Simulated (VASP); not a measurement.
Input of a VASP 6.6.1 run:

Contents of INCAR:

```
SYSTEM = Tb2N
PREC = Accurate
ENCUT = 600
EDIFF = 1E-6
ISMEAR = 0
SIGMA = 0.1
LREAL = .False.
LASPH = .True.
NELM = 200
ALGO = Normal
ISIF = 2
LWAVE = .False.
LCHARG = .False.
GGA = PE
NBANDS = 18
GGA_COMPAT = .False.
LMAXMIX = 6
```

Contents of KPOINTS:

```
Automatic mesh
0
Gamma
  20 20 20
  0 0 0
```

File POSCAR:

```
Tb2N
1.0
   -1.5604949833      1.5604949833      5.9328575118
    1.5604949833     -1.5604949833      5.9328575118
    1.5604949833      1.5604949833     -5.9328575118
Tb N
2 1
Direct
    0.6187327232      0.6187327232      0.0000000000
    0.3812672768      0.3812672768      0.0000000000
    0.0000000000      0.0000000000      0.0000000000
```

Potentials or basis: VASP PAW PBE potentials, release 64 (Tb_3, N), 4f in core.

The run is started by

```console
$ cat potpaw_PBE.64/Tb_3/POTCAR potpaw_PBE.64/N/POTCAR > POTCAR
$ mpirun -np 1 vasp_std > vasp.out
```

**Question.** What does it give for the pressure?

**Answer.** 0.2 GPa.

**Question.** What does it give for the band gap on the k mesh?

**Answer.** Zero (an odd number of electrons rules out a gap without spin polarisation).

Forces in eV/Å, atoms in the order of the input:
```
Tb   0.000  0.000  0.002
Tb   0.000  0.000 -0.002
N    0.000  0.000  0.000
```

Caveat: spin-orbit coupling is left out, which moves the levels of the heavy elements; the 4f electrons are frozen in the core, so they carry no moment and show no levels; the run has no spin polarisation. With open d or f shells a metallic result of PBE can be an artefact of self-interaction; +U or a hybrid may open a gap.

Time and hardware: the PBE single point behind this (3 atoms in its input) took 40 min of wall time on one MPI rank of Intel Xeon Platinum 8259CL (Skylake/Cascade Lake). The host was shared, so the time is rough.
